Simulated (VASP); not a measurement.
Wanted: the native input for a VASP 6.6.1 run.

```
Task                   : single point
Functional             : LDA
Potentials or basis    : VASP PAW LDA potentials, release 64 (Ti_sv, B)
Cutoff                 : 500 eV
k mesh                 : 8 × 8 × 7
Occupations            : fermi-dirac, width 0.1 eV
Spin                   : no spin polarisation
Dipole correction      : no
Further INCAR settings : ALGO = Normal; EDIFF = 1e-06; NBANDS = 16
```

The structure of TiB2 lies in POSCAR:

```
TiB2
1.0
    3.0292000000      0.0000000000      0.0000000000
   -1.5146000000      2.6233640000      0.0000000000
    0.0000000000      0.0000000000      3.2284000000
Ti B
1 2
Direct
    0.0000000000      0.0000000000      0.0000000000
    0.3333330000      0.6666670000      0.5000000000
    0.6666670000      0.3333330000      0.5000000000
```

One way to write it, as run:

INCAR

```
PREC = Accurate
ENCUT = 500
EDIFF = 1E-6
ISMEAR = -1
SIGMA = 0.1
LREAL = False
LASPH = True
NELM = 120
ALGO = Normal
ISIF = 2
LWAVE = False
LCHARG = False
GGA = CA
NBANDS = 16
GGA_COMPAT = False
```

KPOINTS

```
Automatic mesh
0
Gamma
  8 8 7
```

Potentials or basis: VASP PAW LDA potentials, release 64 (Ti_sv, B).

Run with:

```bash
$ cat potpaw_LDA.64/Ti_sv/POTCAR potpaw_LDA.64/B/POTCAR > POTCAR
$ mpirun -np 1 vasp_std > vasp.out
```

Results of the run:

| Quantity | Value |
| --- | --- |
| Pressure | -10.7 GPa |
| Band gap on the k mesh | zero (bands 9 and 10 overlap by 0.52 eV) |

Caveat: the cell stands under tension.

Run time: 6.6 s on 1 thread of Intel Xeon 8481C (shared host), peak memory 0.13 GiB.
